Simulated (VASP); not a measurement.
# BN (P6_3mc) in VASP: notebook

BN is run at these levels: LDA; tasks: single point.

All numbers are computed with VASP 6.6.1; they aren't measurements. Logs are shortened: lines on timing, memory, paths and dates and some standing lists are left out, and cuts for length are marked.

## Step 1: The cell of the first run

The structure is hexagonal, space group P6_3mc (No. 186). Conventional cell: a = 2.523 Å, b = 2.523 Å, c = 4.175 Å, α = 90.00°, β = 90.00°, γ = 120.00°. B (site symmetry 3m) has 4 N at 1.54 to 1.60 Å within 2.0 Å. N (site symmetry 3m) has 4 B at 1.54 to 1.60 Å within 2.0 Å.

## Step 2: Single point, LDA

The input, INCAR:

```
SYSTEM = BN
  PREC = Accurate
  ENCUT = 600
  EDIFF = 1E-6
  ISMEAR = 0
  SIGMA = 0.05
  LREAL = .False.
  LASPH = .True.
  NELM = 120
  ALGO = Normal
  ISIF = 2
  LWAVE = .False.
  LCHARG = .True.
  LELF = .True.
  LVHAR = .True.
  NBANDS = 16
  GGA_COMPAT = .False.
```

The input, KPOINTS:

```
regular mesh
0
Gamma
  12 12 6
  0 0 0
```

The input, POSCAR:

```
BN
1.0
    2.5233274279      0.0000000000      0.0000000000
   -1.2616637140      2.1852656546      0.0000000000
    0.0000000000      0.0000000000      4.1752150364
B N
2 2
Direct
    0.6666666667      0.3333333333      1.0086903043
    0.3333333333      0.6666666667      0.5086903043
    0.6666666667      0.3333333333      0.6252912690
    0.3333333333      0.6666666667      0.1252912690
```

Potentials or basis: VASP PAW LDA potentials, release 64 (B, N).

Launch:

```sh
$ cat potpaw_LDA.64/B/POTCAR potpaw_LDA.64/N/POTCAR > POTCAR
$ mpirun -np 1 vasp_std > vasp.out
```

OUTCAR:

```text
SYSTEM = BN
   PREC = Accurate
   ENCUT = 600
   EDIFF = 1E-6
   ISMEAR = 0
   LREAL = .False.
   LASPH = .True.
   NELM = 120
   ISIF = 2

 ion  position               nearest neighbor table
   1  0.667  0.333  0.009-   4 1.54   4 1.54   4 1.54   3 1.60
   2  0.333  0.667  0.509-   3 1.54   3 1.54   3 1.54   4 1.60
   3  0.667  0.333  0.625-   2 1.54   2 1.54   2 1.54   1 1.60
   4  0.333  0.667  0.125-   1 1.54   1 1.54   1 1.54   2 1.60

  LATTYP: Found a hexagonal cell.
 ALAT       =     2.5233274279
 C/A-ratio  =     1.6546465553

  Lattice vectors:

 A1 = (   2.5233274279,   0.0000000000,   0.0000000000)
 A2 = (  -1.2616637140,   2.1852656546,   0.0000000000)
 A3 = (   0.0000000000,   0.0000000000,   4.1752150364)

Analysis of symmetry for initial positions (statically):
=====================================================================
 Subroutine PRICEL returns:
 Original cell was already a primitive cell.

 Routine SETGRP: Setting up the symmetry group for a
 hexagonal supercell.

 Subroutine GETGRP returns: Found 12 space group operations
 (whereof  6 operations were pure point group operations)
 out of a pool of 24 trial point group operations.

The static configuration has the point symmetry C_3v.
 The point group associated with its full space group is C_6v.

Analysis of symmetry for dynamics (positions and initial velocities):
=====================================================================
 Subroutine PRICEL returns:
 Original cell was already a primitive cell.

 Routine SETGRP: Setting up the symmetry group for a
 hexagonal supercell.

 Subroutine GETGRP returns: Found 12 space group operations
 (whereof  6 operations were pure point group operations)
 out of a pool of 24 trial point group operations.

The dynamic configuration has the point symmetry C_3v.
 The point group associated with its full space group is C_6v.

 Subroutine INISYM returns: Found 12 space group operations
 (whereof  6 operations are pure point group operations),
 and found     1 'primitive' translations

----------------------------------------------------------------------------------------

                                     Primitive cell

  volume of cell :      23.0227

  direct lattice vectors                    reciprocal lattice vectors
     2.523327428  0.000000000  0.000000000     0.396302116  0.228805134  0.000000000
    -1.261663714  2.185265655  0.000000000     0.000000000  0.457610267  0.000000000
     0.000000000  0.000000000  4.175215036     0.000000000  0.000000000  0.239508622

  length of vectors
     2.523327428  2.523327428  4.175215036     0.457610267  0.457610267  0.239508622

  position of ions in fractional coordinates (direct lattice)
     0.666666667  0.333333333  0.008690304
     0.333333333  0.666666667  0.508690304
     0.666666667  0.333333333  0.625291269
     0.333333333  0.666666667  0.125291269

  ion indices of the primitive-cell ions
   primitive index   ion index
                 1           1
                 2           2
                 3           3
                 4           4

----------------------------------------------------------------------------------------

 KPOINTS: regular mesh

Automatic generation of k-mesh.
 Grid dimensions read from file:
 generate k-points for:   12   12    6

 Generating k-lattice:

  Cartesian coordinates                     Fractional coordinates (reciprocal lattice)
     0.033025176  0.019067094  0.000000000     0.083333333  0.000000000  0.000000000
     0.000000000  0.038134189  0.000000000     0.000000000  0.083333333  0.000000000
     0.000000000  0.000000000  0.039918104     0.000000000  0.000000000  0.166666667

  Length of vectors
     0.038134189  0.038134189  0.039918104

  Shift w.r.t. Gamma in fractional coordinates (k-lattice)
     0.000000000  0.000000000  0.000000000

 Subroutine IBZKPT returns following result:
 ===========================================

 Found     76 irreducible k-points:

 Following reciprocal coordinates:
            Coordinates               Weight
  0.000000  0.000000  0.000000      1.000000
  0.083333  0.000000  0.000000      6.000000
  0.166667  0.000000  0.000000      6.000000
  0.250000  0.000000  0.000000      6.000000
  0.333333  0.000000  0.000000      6.000000
  0.416667  0.000000  0.000000      6.000000
[... 16 lines left out ...]
  0.250000  0.000000  0.166667     12.000000
  0.333333  0.000000  0.166667     12.000000
 [... further k-points ...]
   k-points           NKPTS =     76   k-points in BZ     NKDIM =     76   number of bands    NBANDS=     16
   number of dos      NEDOS =    301   number of ions     NIONS =      4
   total plane-waves  NPLWV =  14400
   dimension x,y,z NGX =    20 NGY =   20 NGZ =   36
   dimension x,y,z NGXF=    40 NGYF=   40 NGZF=   72
   ions per type =               2   2
   NGX,Y,Z   is equivalent  to a cutoff of  13.18, 13.18, 14.33 a.u.
   NGXF,Y,Z  is equivalent  to a cutoff of  26.35, 26.35, 28.67 a.u.
 SYSTEM =  BN
   PREC   = accura    normal or accurate (medium, high low for compatibility)
   ISTART =      0    job   : 0-new  1-cont  2-samecut
   ICHARG =      2    charge: 1-file 2-atom 10-const
   ISPIN  =      1    spin polarized calculation?
   LNONCOLLINEAR =      F non collinear calculations
   LSORBIT =      F    spin-orbit coupling
   LASPH  =      T    aspherical Exc in radial PAW
   ENCUT  =  600.0 eV  44.10 Ry    6.64 a.u.   5.04  5.04  8.34*2*pi/ulx,y,z
   NELM   =    120;   NELMIN=  2; NELMDL= -5     # of ELM steps
   EDIFF  = 0.1E-05   stopping-criterion for ELM
   LREAL  =      F    real-space projection
   EDIFFG = 0.1E-04   stopping-criterion for IOM
   NSW    =      0    number of steps for IOM
   IBRION =     -1    ionic relax: 0-MD 1-quasi-New 2-CG
   NFREE  =      0    steps in history (QN), initial steepest desc. (CG)
   ISIF   =      2    stress and relaxation
   ISYM   =      2    0-nonsym 1-usesym 2-fastsym
   POTIM  = 0.5000    time-step for ionic-motion
   TEBEG  =    0.0;   TEEND  =   0.0 temperature during run
   PSTRESS=    0.0 pullay stress
   NELECT =      16.0000    total number of electrons
   NUPDOWN=      -1.0000    fix difference up-down
   EMIN   =  10.00;   EMAX   =-10.00  energy-range for DOS
   EFERMI =   0.00;   METHOD = LEGACY
   ISMEAR =     0;   SIGMA  =   0.05  broadening in eV -4-tet -1-fermi 0-gaus
   EFERMI_NEDOS =   21; number of points for ismear=-14 and -15
   IALGO  =     38    algorithm
   IMIX   =      4    mixing-type and parameters
     AMIX     =   0.40;   BMIX     =  1.00
     AMIX_MAG =   1.60;   BMIX_MAG =  1.00
  volume/ion in A,a.u.               =       5.76        38.84
  Fermi-wavevector in a.u.,A,eV,Ry     =   1.450093  2.740279 28.609928  2.102770
  Thomas-Fermi vector in A             =   2.567745
   LORBIT       =      0    0 simple, 1 ext, 2 COOP (PROOUT), +10 PAW based schemes
   GGA     = CA    functional components
   LHFCALC =     F    Hartree Fock is set to
   AEXX    =    0.0000 exact exchange contribution
   IVDW    =     0    specifies the selected vdW correction
   LEPSILON=     F    determine dielectric tensor
   LRPA    =     F    only Hartree local field effects (RPA)
 non-spin polarized calculation
 Gauss-broadening in eV      SIGMA  =   0.05
  energy-cutoff  :      600.00
  volume of cell :       23.02
 maximum number of plane-waves:       780
   NGX = 11   NGY = 11   NGZ = 17

 number of electron      16.0000002 magnetization

 Free energy of the ion-electron system (eV)
  ---------------------------------------------------
  ext. energy  EPLUGINS =         0.00000000
  ---------------------------------------------------
  free energy    TOTEN  =       -38.72743617 eV

  energy without entropy =      -38.72743617  energy(sigma->0) =      -38.72743617

 E-fermi :   8.2714     XC(G=0): -13.2189

 val. band max:        7.9702919333   @ k =   0.0000   0.0000   0.0000
 cond. band min:      13.1896418100   @ k =   0.3333   0.3333   0.0000
 fundamental gap:      5.2193498767
 Fermi energy:         8.2714316867

 k-point     1 :       0.0000    0.0000    0.0000
  band No.  band energies     occupation
      1     -12.6758      2.00000
      2      -8.3219      2.00000
      3      -3.2377      2.00000
      4       5.6000      2.00000
      5       5.6000      2.00000
      6       7.6886      2.00000
[... 8 lines left out ...]
     15      19.7534      0.00000
     16      24.0530      0.00000

 k-point     2 :       0.0833    0.0000    0.0000
  band No.  band energies     occupation
      1     -12.5214      2.00000
      2      -8.2032      2.00000
      3      -3.0825      2.00000
      4       4.9104      2.00000
      5       5.3057      2.00000
      6       7.1269      2.00000
[... 8 lines left out ...]
     15      20.2173      0.00000
     16      23.8212      0.00000

 k-point     3 :       0.1667    0.0000    0.0000
  band No.  band energies     occupation
      1     -12.0627      2.00000
      2      -7.8628      2.00000
      3      -2.6226      2.00000
      4       3.2397      2.00000
      5       4.6162      2.00000
      6       5.7264      2.00000
[... 8 lines left out ...]
     15      21.4281      0.00000
     16      23.1137      0.00000

 k-point     4 :       0.2500    0.0000    0.0000
  band No.  band energies     occupation
      1     -11.3152      2.00000
      2      -7.3625      2.00000
      3      -1.8802      2.00000
      4       1.2471      2.00000
      5       3.8467      2.00000
      6       3.9595      2.00000
[... 8 lines left out ...]
     15      23.0044      0.00000
     16      23.3133      0.00000
[... 324 lines left out ...]
 k-point    22 :       0.1667    0.0000    0.1667
  band No.  band energies     occupation
      1     -11.8949      2.00000
      2      -8.4386      2.00000
      3      -1.7703      2.00000
      4       3.3846      2.00000
      5       4.7471      2.00000
      6       5.3628      2.00000
[... 8 lines left out ...]
     15      21.2098      0.00000
     16      23.1588      0.00000

 k-point    23 :       0.2500    0.0000    0.1667
  band No.  band energies     occupation
      1     -11.1523      2.00000
      2      -7.8748      2.00000
      3      -1.1801      2.00000
      4       1.4681      2.00000
      5       3.5578      2.00000
      6       3.9849      2.00000
[... 8 lines left out ...]
     15      22.6823      0.00000
     16      23.4536      0.00000

 k-point    24 :       0.3333    0.0000    0.1667
  band No.  band energies     occupation
      1     -10.1639      2.00000
      2      -7.2638      2.00000
      3      -1.1030      2.00000
      4       0.4027      2.00000
      5       1.7446      2.00000
      6       3.3432      2.00000
[... 8 lines left out ...]
     15      24.1821      0.00000
     16      24.3093      0.00000

 [... further k-points ...]

------------------------ aborting loop because EDIFF is reached ----------------------------------------

  FORCE on cell =-STRESS in cart. coord.  units (eV):
  Direction    XX          YY          ZZ          XY          YZ          ZX
  --------------------------------------------------------------------------------------
  -------------------------------------------------------------------------------------
  Total        0.2575204      0.2575204      0.1274501     -0.0000000      0.0000000      0.0000000
  in kB       17.9211374     17.9211374      8.8693988     -0.0000000      0.0000000      0.0000000
  external PRESSURE =      14.9038912 kB  Pullay stress =       0.0000000 kB

 VOLUME and BASIS-vectors are now :
 -----------------------------------------------------------------------------
  energy-cutoff  :      600.00
  volume of cell :       23.02
      direct lattice vectors                 reciprocal lattice vectors
     2.523327428  0.000000000  0.000000000     0.396302116  0.228805134  0.000000000
    -1.261663714  2.185265655  0.000000000     0.000000000  0.457610267  0.000000000
     0.000000000  0.000000000  4.175215036     0.000000000  0.000000000  0.239508622

 POSITION                                       TOTAL-FORCE (eV/Angst)
 -----------------------------------------------------------------------------------
      1.26166      0.72842      0.03628        -0.000000      0.000000     -0.852535
     -0.00000      1.45684      2.12389         0.000000     -0.000000     -0.852535
      1.26166      0.72842      2.61073         0.000000     -0.000000      0.852535
     -0.00000      1.45684      0.52312        -0.000000      0.000000      0.852535
 -----------------------------------------------------------------------------------
    total drift:                               -0.000000     -0.000000      0.000751

  FREE ENERGIE OF THE ION-ELECTRON SYSTEM (eV)
  ---------------------------------------------------
  free  energy   TOTEN  =       -38.7274361704 eV

  energy  without entropy=      -38.7274361704  energy(sigma->0) =      -38.72743617
```

Wall time 31 s (1 thread of Intel Xeon 8481C, shared host); peak memory 0.14 GiB.

What came out:

```
Free energy            : -38.7274 eV
Pressure               : 1.5 GPa
Largest force          : 0.853 eV/Å
Band gap on the k mesh : 5.22 eV (least direct gap 8.18 eV)
```

Forces in eV/Å, atoms in the order of the input:
```
B    0.000  0.000 -0.853
B    0.000  0.000 -0.853
N    0.000  0.000  0.853
N    0.000  0.000  0.853
```

Levels at points of the mesh, in eV from the valence-band top:
```csv
k point,band 6,band 7,band 8,band 9,band 10,band 11
"(0.00, 0.00, 0.00)",-0.28,-0.28,0.00,8.18,8.34,8.34
"(0.50, 0.00, 0.00)",-5.33,-4.41,-2.52,6.60,7.92,11.07
"(0.00, 0.00, 0.50)",-1.43,-1.43,-1.43,9.54,9.54,9.84
"(0.50, 0.00, 0.50)",-4.13,-3.54,-3.54,6.43,6.43,9.86
```

## Step 3: Single point, LDA

The input, INCAR:

```
SYSTEM = BN
ALGO     = Normal         ! electronic algorithm
EDIFF    = 1E-6           ! SCF threshold, eV
ENCUT    = 600            ! plane-wave cutoff, eV
GGA_COMPAT= .FALSE.      
ISIF     = 2              ! what is computed and relaxed
ISMEAR   = 0              ! smearing method
LASPH    = .TRUE.         ! aspherical terms in the spheres
LCHARG   = .FALSE.        ! write CHGCAR
LREAL    = .FALSE.        ! projectors in reciprocal space
LWAVE    = .FALSE.        ! write WAVECAR
NBANDS   = 16             ! bands
NELM     = 120            ! most SCF steps
PREC     = Accurate       ! precision mode
SIGMA    = 0.05           ! smearing width, eV
```

The input, KPOINTS:

```
k-points
0
G
  12 12 6
  0 0 0
```

The input, POSCAR:

```
BN
1.0
    2.6638252772      0.0000000000      0.0000000000
   -1.3319126386      2.3069403613      0.0000000000
    0.0000000000      0.0000000000      3.7464038698
B N
2 2
Direct
    0.6666666667      0.3333333333      1.0086903043
    0.3333333333      0.6666666667      0.5086903043
    0.6666666667      0.3333333333      0.6252912690
    0.3333333333      0.6666666667      0.1252912690
```

Potentials or basis: VASP PAW LDA potentials, release 64 (B, N).

Launch:

```sh
$ cat potpaw_LDA.64/B/POTCAR potpaw_LDA.64/N/POTCAR > POTCAR
$ mpirun -np 1 vasp_std > vasp.out
```

OUTCAR:

```text
SYSTEM = BN
   EDIFF = 1E-6
   ENCUT = 600
   ISIF = 2
   ISMEAR = 0
   LASPH = .TRUE.
   LREAL = .FALSE.
   NELM = 120
   PREC = Accurate

 ion  position               nearest neighbor table
   1  0.667  0.333  0.009-   3 1.44   4 1.60   4 1.60   4 1.60
   2  0.333  0.667  0.509-   4 1.44   3 1.60   3 1.60   3 1.60
   3  0.667  0.333  0.625-   1 1.44   2 1.60   2 1.60   2 1.60
   4  0.333  0.667  0.125-   2 1.44   1 1.60   1 1.60   1 1.60

  LATTYP: Found a hexagonal cell.
 ALAT       =     2.6638252772
 C/A-ratio  =     1.4064000000

[... 656 lines left out ...]
  --------------------------------------------------------------------------------------
  -------------------------------------------------------------------------------------
  Total       -6.3116203     -6.3116203     18.0526888      0.0000000      0.0000000     -0.0000000
  in kB     -439.2327888   -439.2327888   1256.3070043      0.0000000      0.0000000     -0.0000000
  external PRESSURE =     125.9471422 kB  Pullay stress =       0.0000000 kB

 VOLUME and BASIS-vectors are now :
 -----------------------------------------------------------------------------
  energy-cutoff  :      600.00
  volume of cell :       23.02
      direct lattice vectors                 reciprocal lattice vectors
     2.663825277  0.000000000  0.000000000     0.375399997  0.216737289  0.000000000
    -1.331912639  2.306940361  0.000000000     0.000000000  0.433474578  0.000000000
     0.000000000  0.000000000  3.746403870     0.000000000  0.000000000  0.266922637

 POSITION                                       TOTAL-FORCE (eV/Angst)
 -----------------------------------------------------------------------------------
      1.33191      0.76898      0.03256         0.000000      0.000000      0.543724
     -0.00000      1.53796      1.90576        -0.000000      0.000000      0.543724
      1.33191      0.76898      2.34259         0.000000      0.000000     -0.543724
     -0.00000      1.53796      0.46939        -0.000000     -0.000000     -0.543724
 -----------------------------------------------------------------------------------
    total drift:                               -0.000000     -0.000000     -0.001176

  FREE ENERGIE OF THE ION-ELECTRON SYSTEM (eV)
  ---------------------------------------------------
  free  energy   TOTEN  =       -37.4511071510 eV

  energy  without entropy=      -37.4511071510  energy(sigma->0) =      -37.45110715
```

OSZICAR:

```text
N       E                     dE             d eps       ncg     rms          rms(c)
DAV:   1     0.419769683603E+02    0.41977E+02   -0.91190E+03  2440   0.109E+03
DAV:   2    -0.378302584695E+02   -0.79807E+02   -0.74448E+02  3464   0.233E+02
DAV:   3    -0.401259966176E+02   -0.22957E+01   -0.22897E+01  2896   0.356E+01
DAV:   4    -0.401311662750E+02   -0.51697E-02   -0.51693E-02  2896   0.205E+00
DAV:   5    -0.401311823183E+02   -0.16043E-04   -0.16043E-04  2856   0.999E-02    0.988E+00
DAV:   6    -0.377707300976E+02    0.23605E+01   -0.28454E+00  3088   0.152E+01    0.443E+00
DAV:   7    -0.375213960638E+02    0.24933E+00   -0.33838E-01  3232   0.472E+00    0.267E+00
DAV:   8    -0.374527041713E+02    0.68692E-01   -0.91503E-02  3064   0.234E+00    0.281E-01
DAV:   9    -0.374511716440E+02    0.15325E-02   -0.48708E-03  2792   0.673E-01    0.170E-01
DAV:  10    -0.374511070034E+02    0.64641E-04   -0.25505E-04  3024   0.145E-01    0.318E-02
DAV:  11    -0.374511081466E+02   -0.11432E-05   -0.36952E-05  3032   0.534E-02    0.199E-02
DAV:  12    -0.374511071510E+02    0.99560E-06   -0.34110E-06  2792   0.180E-02
   1 F= -.37451107E+02 E0= -.37451107E+02  d E =-.112199E-14
```

It took 38 s on 1 thread of Intel Xeon 8481C, shared host; peak memory 0.14 GiB.

What came out:

```yaml
Free_energy: -37.4511 eV
Pressure: 12.6 GPa
Largest_force: 0.544 eV/Å
Band_gap_on_the_k_mesh: 4.96 eV (least direct gap 6.45 eV)
```

Forces on the atoms (eV/Å):
```
B    0.000  0.000  0.544
B    0.000  0.000  0.544
N    0.000  0.000 -0.544
N    0.000  0.000 -0.544
```

Stress tensor (GPa, compression positive):
```
-43.92   0.00   0.00
  0.00 -43.92   0.00
  0.00   0.00 125.63
```

Levels at points of the mesh, in eV from the valence-band top:
```
           k point  band 5  band 6  band 7  band 8  band 9  band 10  band 11  band 12
(0.00, 0.00, 0.00)   -3.52   -0.07    0.00    0.00    6.72     6.95     6.95     9.48
(0.50, 0.00, 0.00)   -6.45   -6.16   -4.70   -1.49    4.96     9.04     9.98    11.21
(0.00, 0.00, 0.50)   -2.00   -2.00   -2.00   -2.00    7.50     7.50     8.88     8.88
(0.50, 0.00, 0.50)   -4.31   -4.31   -2.50   -2.50    6.34     6.34    11.72    11.72
```

Caveat: the stress differs along the axes, from -44 to 126 GPa.

[end of part 1 of 2]
